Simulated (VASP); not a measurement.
Al4AsN3, 8 atoms in the cell. Symmetry: P-43m, No. 215, cubic system. The conventional cell has a = 4.738 Å, b = 4.738 Å, c = 4.738 Å, α = 90.00°, β = 90.00°, γ = 90.00°. N (site symmetry -42m) has 4 Al at 1.99 Å within 2.6 Å. Within 2.6 Å of Al (site symmetry 3m) lie 3 N at 1.99 Å and 1 As at 2.27 Å. Within 3.0 Å of As (site symmetry -43m) lie 4 Al at 2.27 Å. 

* Program: VASP 6.6.1
* Task: single point
* Functional: PBE
* Potentials or basis: VASP PAW PBE potentials, release 64 (N, Al, As)
* Cutoff: 600 eV
* k mesh: 4 × 4 × 4
* Occupations: fermi-dirac, width 0.02 eV
* Spin: no spin polarisation
* Dipole correction: no
* Further INCAR settings: ALGO = Normal; EDIFF = 1e-06; NBANDS = 26

Potentials or basis: VASP PAW PBE potentials, release 64 (N, Al, As).

Command:

```bash
$ cat potpaw_PBE.64/N/POTCAR potpaw_PBE.64/Al/POTCAR potpaw_PBE.64/As/POTCAR > POTCAR
$ mpirun -np 1 vasp_std > vasp.out
```

Hardware: 1 thread of Intel Xeon 8481C (shared host).

Q: Estimate the wall time of this run.

A: It took 35 s on 1 thread of Intel Xeon 8481C (shared host), peak memory 0.25 GiB. Counts: scf iterations 14, k points 10.
